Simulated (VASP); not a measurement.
Input of a VASP 6.6.1 run:

INCAR

```
ALGO = Fast
EDIFF = 1E-6
ENCUT = 520
GGA = PE
ISIF = 2
ISMEAR = 0
LASPH = True
LCHARG = False
LREAL = False
LWAVE = False
NBANDS = 24
NELM = 60
PREC = Accurate
SIGMA = 0.15
```

File KPOINTS:

```
k-points
0
Gamma
  14 14 14
```

File POSCAR:

```
TaF3
1.0
    3.9037898046      0.1013971378      0.1013971378
    0.1013971378      3.9037898046      0.1013971378
    0.1013971378      0.1013971378      3.9037898046
Ta F
1 3
Direct
    0.0000000000      0.0000000000      0.0000000000
    0.5000000000      0.0000000000      0.0000000000
    0.0000000000      0.5000000000      0.0000000000
    0.0000000000      0.0000000000      0.5000000000
```

Potentials or basis: VASP PAW PBE potentials, release 64 (Ta_pv, F).

Run with:

```console
$ cat potpaw_PBE.64/Ta_pv/POTCAR potpaw_PBE.64/F/POTCAR > POTCAR
$ mpirun -np 1 vasp_std > vasp.out
```

(1) Estimate the band gap on the k mesh.

(2) Predict the pressure.

## Answers

(1) zero (bands 16 and 17 overlap by 2.93 eV).

(2) 25.0 GPa.

Caveat: the cell stands under pressure; spin-orbit coupling is left out, which moves the levels of the heavy elements.

The PBE single point behind this (4 atoms in its input) took 8.7 min (wall time) on one MPI rank of virtual AMD Turin. The host was shared with other jobs.
